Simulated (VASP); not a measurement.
NaTmI4: relaxation of cell and atoms with PBE

The system is NaTmI4.

```xyz
6
Lattice="6.2067 0.0000 0.0000 -3.1033 5.3752 0.0000 0.0000 0.0000 7.3762" Properties=species:S:1:pos:R:3 pbc="T T T"
Na    0.0000    0.0000    3.6881
Tm    0.0000    0.0000    0.0000
I     0.0000    3.5834    0.0000
I     3.1033    1.7917    0.0000
I     0.0000    3.5834    3.6881
I     3.1033    1.7917    3.6881
```

The cell was built from a structure type or drawn by symmetry, and may not be a known phase.

| Item | Value |
| --- | --- |
| Program | VASP 6.6.1 |
| Task | relaxation of cell and atoms |
| Functional | PBE |
| Potentials or basis | VASP PAW PBE potentials, release 64 (Na_pv, Tm_3, I), 4f in core |
| Cutoff | 500 eV |
| k mesh | 3 × 3 × 4 |
| Occupations | gaussian, width 0.1 eV |
| Spin | no spin polarisation |
| Dipole correction | no |
| Mended | yes |
| Further INCAR settings | ALGO = Normal; EDIFF = 1e-07; IBRION = 2; EDIFFG = -0.04; NSW = 90; ISIF = 3 |

```
Relaxed volume                        : 45.86 Å³/atom
Relaxed cell                          : a = 5.845 Å, b = 5.845 Å, c = 9.300 Å, α = 90.00°, β = 90.00°, γ = 120.00°
Space group after relaxing (to 0.1 Å) : P6/mmm (No. 191)
Energy gained by relaxing             : 184.9 meV/atom
Ionic steps                           : 9
Pressure after relaxing               : -0.1 GPa
Band gap on the k mesh                : zero (bands 22 and 23 overlap by 0.53 eV)
```

Stress tensor (GPa, compression positive):
```
-0.14  0.00  0.00
 0.00 -0.14  0.00
 0.00  0.00  0.03
```

The path:
```
step  energy change (eV)  largest force (eV/Å)  pressure (GPa)  volume (Å³)
   1              0.0000                0.0000           -1.46       246.08
   2             -0.7192                0.0000            0.21       232.25
   3             -0.8375                0.0000            2.10       223.58
   4             -0.8423                0.0000            1.80       224.76
   5             -0.9942                0.0000            1.06       237.41
   6             -1.0802                0.0000            0.45       253.06
   7             -1.1057                0.0000           -0.25       285.33
   8             -1.1090                0.0000           -0.15       279.07
   9             -1.1097                0.0000           -0.08       275.15
```

Final structure:
```
Na Tm I
1.0
     5.84482    0.00000    0.00000
    -2.92241    5.06176    0.00000
     0.00000    0.00000    9.30021
Na Tm I
1 1 4
Direct
  0.00000 0.00000 0.50000
  0.00000 0.00000 0.00000
  0.33333 0.66667 0.00000
  0.66667 0.33333 0.00000
  0.33333 0.66667 0.50000
  0.66667 0.33333 0.50000
```

Levels at points of the mesh, in eV from the Fermi level:
```
           k point  band 19  band 20  band 21  band 22  band 23  band 24  band 25  band 26
(0.00, 0.00, 0.00)    -2.18    -0.82    -0.82    -0.65    -0.59     0.71     0.71     0.91
(0.00, 0.00, 0.50)    -2.12    -0.84    -0.84    -0.76    -0.38     0.73     0.73     0.96
```

It took 11 min on 1 thread of Intel(R) Xeon(R) Platinum 8488C (Sapphire Rapids), on a shared host, peak memory 0.4 GiB.

Caveat: the k points lie up to 0.41 Å⁻¹ apart in the final cell, too coarse for converged energies and pressures of a metal; a cell axis changed by over 15 % at a fixed basis, so the end point is rough; spin-orbit coupling is left out, which moves the levels of the heavy elements; the 4f electrons are frozen in the core, so they carry no moment and show no levels; the run has no spin polarisation. Spin polarisation is off, so any magnetic state and its effect on volume and gap are missing.
